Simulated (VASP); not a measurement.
# Nb3P2 (an interface model) in VASP: single point with r2SCAN

Aim: the single point of Nb3P2 (an interface model) with r2SCAN.

All numbers are computed with VASP 6.6.1; they aren't measurements. Logs are shortened: lines on timing, memory, paths and dates and some standing lists are left out, and cuts for length are marked.

### 1 The cell of the first run

The cell holds layers of an interface, 10 atoms: a = 3.307 Å, b = 4.609 Å, c = 23.674 Å, α = 90.00°, β = 90.00°, γ = 90.00°.

### 2 Single point, r2SCAN

File POSCAR:

```
Nb3P2
1.0
    3.3067248234      0.0000000000      0.0000000000
    0.0000000000      4.6093739963      0.0000000000
    0.0000000000      0.0000000000     23.6737848067
Nb P
6 4
Direct
    0.0000000000      0.0000000000      0.2956857155
    0.5000000000      0.5000000000      0.2956857155
    0.5000000000      0.9987605568      0.3909026282
    0.0000000000      0.5012394432      0.3909026282
    0.0000000000      1.0112507847      0.4904220977
    0.5000000000      0.4887492153      0.4904220977
    0.5000000000      0.5912296339      0.5969954907
    0.0000000000      0.9087703661      0.5969954907
    0.0000000000      0.0936272354      0.6874415801
    0.5000000000      0.4063727646      0.6874415801
```

File INCAR.step1:

```
SYSTEM = Nb3P2
PREC = Accurate ; ENCUT = 440
ISMEAR = 1 ; SIGMA = 0.1
LREAL = .False. ; LASPH = .True.
NELM = 120 ; LDIPOL = .True.
IDIPOL = 3 ; DIPOL = 0.5 0.5 0.492
NBANDS = 60 ; GGA = PE
ALGO = Normal ; EDIFF = 1E-5
LWAVE = .True. ; LCHARG = .False.
GGA_COMPAT = .False. ; NELMDL = -8
```

File INCAR.step2:

```
SYSTEM = Nb3P2
PREC = Accurate ; ENCUT = 440
EDIFF = 1E-6 ; ISMEAR = 1
SIGMA = 0.1 ; LREAL = .False.
LASPH = .True. ; NELM = 120
ALGO = Normal ; ISIF = 2
LWAVE = .False. ; LCHARG = .False.
LDIPOL = .True. ; IDIPOL = 3
DIPOL = 0.5 0.5 0.492 ; METAGGA = R2SCAN
LMIXTAU = .True. ; NBANDS = 60
ISTART = 1 ; GGA_COMPAT = .False.
```

File KPOINTS:

```
Automatic mesh
0
Gamma
  7 5 1
  0 0 0
```

Potentials or basis: VASP PAW PBE potentials, release 64 (Nb_sv, P).

On the command line:

```bash
$ cat potpaw_PBE.64/Nb_sv/POTCAR potpaw_PBE.64/P/POTCAR > POTCAR
$ cp INCAR.step1 INCAR
$ mpirun -np 1 vasp_std > vasp.out
$ cp INCAR.step2 INCAR
$ mpirun -np 1 vasp_std > vasp.out
```

OUTCAR:

```text
SYSTEM = Nb3P2
   PREC = Accurate
   ENCUT = 440
   EDIFF = 1E-6
   ISMEAR = 1
   LREAL = .False.
   LASPH = .True.
   NELM = 120
   ISIF = 2
   METAGGA = R2SCAN
   ISTART = 1

 ion  position               nearest neighbor table
   1  0.000  0.000  0.296-   3 2.80   3 2.80   2 2.84   2 2.84   2 2.84   2 2.84
   2  0.500  0.500  0.296-   4 2.80   4 2.80   1 2.84   1 2.84   1 2.84   1 2.84
   3  0.500  0.999  0.391-   1 2.80   1 2.80   4 2.83   4 2.83   4 2.85   4 2.85   5 2.88   5 2.88

   4  0.000  0.501  0.391-   2 2.80   2 2.80   3 2.83   3 2.83   3 2.85   3 2.85   6 2.88   6 2.88

   5  0.000  0.011  0.490-   8 2.57   6 2.75   6 2.75   3 2.88   3 2.88   6 2.92   6 2.92
   6  0.500  0.489  0.490-   7 2.57   5 2.75   5 2.75   4 2.88   4 2.88   5 2.92   5 2.92
   7  0.500  0.591  0.597-   8 2.21   8 2.21  10 2.30   6 2.57
   8  0.000  0.909  0.597-   7 2.21   7 2.21   9 2.30   5 2.57
   9  0.000  0.094  0.687-  10 2.19  10 2.19   8 2.30
  10  0.500  0.406  0.687-   9 2.19   9 2.19   7 2.30

  LATTYP: Found a simple orthorhombic cell.
 ALAT       =     3.3067248234
 B/A-ratio  =     1.3939393940
 C/A-ratio  =     7.1592848123

  Lattice vectors:

 A1 = (   3.3067248234,   0.0000000000,   0.0000000000)
 A2 = (   0.0000000000,   4.6093739963,   0.0000000000)
 A3 = (   0.0000000000,   0.0000000000,  23.6737848067)

Analysis of symmetry for initial positions (statically):
=====================================================================
 Subroutine PRICEL returns:
 Original cell was already a primitive cell.

 Routine SETGRP: Setting up the symmetry group for a
 simple orthorhombic supercell.

 Subroutine GETGRP returns: Found  4 space group operations
 (whereof  2 operations were pure point group operations)
 out of a pool of  8 trial point group operations.

The static configuration has the point symmetry C_1h.
 The point group associated with its full space group is C_2v.

Analysis of symmetry for dynamics (positions and initial velocities):
=====================================================================
 Subroutine PRICEL returns:
 Original cell was already a primitive cell.

 Routine SETGRP: Setting up the symmetry group for a
 simple orthorhombic supercell.

 Subroutine GETGRP returns: Found  4 space group operations
 (whereof  2 operations were pure point group operations)
 out of a pool of  8 trial point group operations.
[... 118 lines left out ...]
   EMIN   =  10.00;   EMAX   =-10.00  energy-range for DOS
   EFERMI =   0.00;   METHOD = LEGACY
   ISMEAR =     1;   SIGMA  =   0.10  broadening in eV -4-tet -1-fermi 0-gaus
   EFERMI_NEDOS =   21; number of points for ismear=-14 and -15
   IALGO  =     38    algorithm
   IMIX   =      4    mixing-type and parameters
     AMIX     =   0.40;   BMIX     =  1.00
     AMIX_MAG =   1.60;   BMIX_MAG =  1.00
  volume/ion in A,a.u.               =      36.08       243.50
  Fermi-wavevector in a.u.,A,eV,Ry     =   1.060183  2.003456 15.292794  1.123989
  Thomas-Fermi vector in A             =   2.195555
   LORBIT       =      0    0 simple, 1 ext, 2 COOP (PROOUT), +10 PAW based schemes
   METAGGA = R2SCAN    functional components
   LHFCALC =     F    Hartree Fock is set to
   AEXX    =    0.0000 exact exchange contribution
   IVDW    =     0    specifies the selected vdW correction
   LEPSILON=     F    determine dielectric tensor
   LRPA    =     F    only Hartree local field effects (RPA)
 non-spin polarized calculation
 Methfessel and Paxton  Order N= 1 SIGMA  =   0.10
  energy-cutoff  :      440.00
  volume of cell :      360.83
 maximum number of plane-waves:      7581
 NGX is ok and might be reduce to    24
   NGX = 11   NGY = 15   NGZ = 81

 dipolmoment           0.000000      0.000000     -0.086488 electrons x Angstroem

 number of electron      97.9999995 magnetization

 dipolmoment           0.000000      0.000000      0.004495 electrons x Angstroem

 Free energy of the ion-electron system (eV)
  ---------------------------------------------------
  ext. energy  EPLUGINS =         0.00000000
  ---------------------------------------------------
  free energy    TOTEN  =      -182.14650389 eV

  energy without entropy =     -182.14378089  energy(sigma->0) =     -182.14559622

 E-fermi :   2.6408     XC(G=0):  -6.8160

 val. band max:        2.6283388619   @ k =   0.4286   0.4000   0.0000
 cond. band min:       2.6484365699   @ k =   0.4286   0.2000   0.0000
 fundamental gap:      0.0200977081
 Fermi energy:         2.6407915449

 k-point     1 :       0.0000    0.0000    0.0000
  band No.  band energies     occupation
      1     -53.7938      2.00000
      2     -53.6786      2.00000
      3     -53.5300      2.00000
      4     -53.4117      2.00000
      5     -53.4094      2.00000
      6     -53.1799      2.00000
[... 745 lines left out ...]
     59       5.7987      0.00000
     60       5.9523      0.00000

------------------------ aborting loop because EDIFF is reached ----------------------------------------

 vacuum level on the upper side and lower side of the slab       (xc-potential included)         0.054         0.001

  FORCE on cell =-STRESS in cart. coord.  units (eV):
  Direction    XX          YY          ZZ          XY          YZ          ZX
  --------------------------------------------------------------------------------------
  -------------------------------------------------------------------------------------
  Total       -4.3610312     -3.4098999     -0.6760556      0.0000000      0.0000000      0.0000000
  in kB      -19.3638662    -15.1406498     -3.0018246      0.0000000      0.0000000      0.0000000
  external PRESSURE =     -12.5021135 kB  Pullay stress =       0.0000000 kB

 VOLUME and BASIS-vectors are now :
 -----------------------------------------------------------------------------
  energy-cutoff  :      440.00
  volume of cell :      360.83
      direct lattice vectors                 reciprocal lattice vectors
     3.306724823  0.000000000  0.000000000     0.302414036  0.000000000  0.000000000
     0.000000000  4.609373996  0.000000000     0.000000000  0.216949200  0.000000000
     0.000000000  0.000000000 23.673784807     0.000000000  0.000000000  0.042240817

 POSITION                                       TOTAL-FORCE (eV/Angst)
 -----------------------------------------------------------------------------------
      0.00000      0.00000      7.00000         0.000000      0.058027      0.026158
      1.65336      2.30469      7.00000         0.000000     -0.058027      0.026158
      1.65336      4.60366      9.25414         0.000000      0.026120     -0.002238
      0.00000      2.31040      9.25414         0.000000     -0.026120     -0.002238
      0.00000      0.05186     11.61015         0.000000      0.000497     -0.016937
      1.65336      2.25283     11.61015         0.000000     -0.000497     -0.016937
      1.65336      2.72520     14.13314         0.000000      0.072920      0.032713
      0.00000      4.18886     14.13314         0.000000     -0.072920      0.032713
      0.00000      0.43156     16.27434         0.000000      0.094331     -0.039696
      1.65336      1.87312     16.27434         0.000000     -0.094331     -0.039696
 -----------------------------------------------------------------------------------
    total drift:                                0.000000     -0.000000      0.000433

  FREE ENERGIE OF THE ION-ELECTRON SYSTEM (eV)
  ---------------------------------------------------
  free  energy   TOTEN  =      -182.1465038858 eV

  energy  without entropy=     -182.1437808878  energy(sigma->0) =     -182.14559622

 vacuum level on the upper side and lower side of the slab         7.239         7.184
```

It took 52 min on 1 thread of Oxide Virtual Turin-like, shared host; peak memory 0.43 GiB.

Results:

| Item | Value |
| --- | --- |
| Free energy | -182.1465 eV |
| Largest force | 0.102 eV/Å |
| Band gap on the k mesh | zero (bands 49 and 50 overlap by 0.58 eV) |

Forces in eV/Å, atoms in the order of the input:
```
Nb   0.000  0.058  0.026
Nb   0.000 -0.058  0.026
Nb   0.000  0.026 -0.002
Nb   0.000 -0.026 -0.002
Nb   0.000  0.000 -0.017
Nb   0.000  0.000 -0.017
P    0.000  0.073  0.033
P    0.000 -0.073  0.033
P    0.000  0.094 -0.040
P    0.000 -0.094 -0.040
```

Caveat: the PAW data sets were made with another functional, which shifts forces and pressure a little.

The gap in the log of VASP goes by the Fermi energy; the results here count the filled bands.